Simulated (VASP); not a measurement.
Write the native input for VASP 6.6.1 that does the following.

- Task: relaxation of cell and atoms
- Functional: PBE
- Potentials or basis: VASP PAW PBE potentials, release 64 (In_d, Ga_d, O)
- Cutoff: 600 eV
- k mesh: 4 × 4 × 4
- Occupations: gaussian, width 0.15 eV
- Spin: no spin polarisation
- Dipole correction: no
- Further INCAR settings: ALGO = Normal; EDIFF = 1e-07; IBRION = 2; EDIFFG = -0.08; NSW = 36; ISIF = 3

The structure of InGaO lies in POSCAR:

```
InGaO
1.0
    3.9453159200      0.0000000000      0.0000000000
   -1.9726579600      3.4167438100      0.0000000000
    0.0000000000      0.0000000000      4.0161978700
In Ga O
1 1 1
Direct
    0.6666666700      0.3333333300      0.0000000000
    0.3333333300      0.6666666700      0.5000000000
    0.0000000000      0.0000000000      0.5000000000
```

The cell was generated, and may not be a known phase.

These files were run (other wordings do the same):

INCAR

```
SYSTEM = InGaO
ALGO = Normal
EDIFF = 1E-7
EDIFFG = -0.08
ENCUT = 600
GGA = PE
GGA_COMPAT = .False.
IBRION = 2
ISIF = 3
ISMEAR = 0
LASPH = .True.
LCHARG = .False.
LREAL = .False.
LWAVE = .False.
NELM = 120
NELMIN = 4
NSW = 36
PREC = Accurate
SIGMA = 0.15
```

KPOINTS

```
k-points
0
Gamma
  4 4 4
  0 0 0
```

Potentials or basis: VASP PAW PBE potentials, release 64 (In_d, Ga_d, O).

The run is started by

```bash
$ cat potpaw_PBE.64/In_d/POTCAR potpaw_PBE.64/Ga_d/POTCAR potpaw_PBE.64/O/POTCAR > POTCAR
$ mpirun -np 1 vasp_std > vasp.out
```

It gave:

- Relaxed volume: 18.91 Å³/atom
- Relaxed cell: a = 3.515 Å, b = 3.515 Å, c = 5.302 Å, α = 90.00°, β = 90.00°, γ = 120.00°
- Space group after relaxing (to 0.1 Å): P-6m2 (No. 187)
- Energy gained by relaxing: 145.1 meV/atom
- Ionic steps: 10
- Pressure after relaxing: 0.3 GPa
- Band gap on the k mesh: zero (bands 16 and 17 overlap by 0.10 eV)

Caveat: the k points lie up to 0.52 Å⁻¹ apart in the final cell; a cell axis changed by over 15 % at a fixed basis, so the end point is rough; spin-orbit coupling is left out, which moves the levels of the heavy elements.

It took 2.3 min on 1 thread of Intel Xeon 8481C, on a shared host, peak memory 0.2 GiB.
